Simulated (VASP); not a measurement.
Set up this calculation in VASP 6.6.1, as the native input.

```yaml
Task: single point
Functional: PBE
Potentials_or_basis: VASP PAW PBE potentials, release 64 (Si, O)
Cutoff: 600 eV
k_mesh: 9 × 9 × 6
Occupations: gaussian, width 0.02 eV
Spin: no spin polarisation
Dipole_correction: no
Further_INCAR_settings: ALGO = Normal; EDIFF = 1e-06; NBANDS = 34
```

The structure of SiO2 lies in POSCAR:

```
SiO2
1.0
    4.7753728920      0.0000000000      0.0000000000
   -2.3876864460      4.1355942370      0.0000000000
    0.0000000000      0.0000000000      5.3228831579
Si O
3 6
Direct
    0.5443791836      0.0000000000      0.3333333333
    0.0000000000      0.5443791836      0.6666666667
    0.4556208164      0.4556208164      0.0000000000
    0.1128566261      0.4033378505      0.8994186104
    0.5966621495      0.7095187756      0.2327519437
    0.2904812244      0.8871433739      0.5660852770
    0.4033378505      0.1128566261      0.1005813896
    0.7095187756      0.5966621495      0.7672480563
    0.8871433739      0.2904812244      0.4339147230
```

The input as run:

INCAR

```
ALGO = Normal
EDIFF = 1E-6
ENCUT = 600
GGA = PE
GGA_COMPAT = False
ISIF = 2
ISMEAR = 0
LASPH = True
LCHARG = True
LELF = True
LREAL = False
LVHAR = True
LWAVE = False
NBANDS = 34
NELM = 120
PREC = Accurate
SIGMA = 0.02
```

KPOINTS

```
k-points
0
Gamma
  9 9 6
```

Potentials or basis: VASP PAW PBE potentials, release 64 (Si, O).

Run with:

```console
$ cat potpaw_PBE.64/Si/POTCAR potpaw_PBE.64/O/POTCAR > POTCAR
$ mpirun -np 1 vasp_std > vasp.out
```

Results of the run:

* Pressure: 6.1 GPa
* Largest force: 0.018 eV/Å
* Band gap on the k mesh: 6.07 eV (least direct gap 6.27 eV)

Caveat: the cell stands under pressure.

It took 7.3 min on 1 thread of Oxide Virtual Turin-like Processor, on a shared host, peak memory 0.35 GiB.
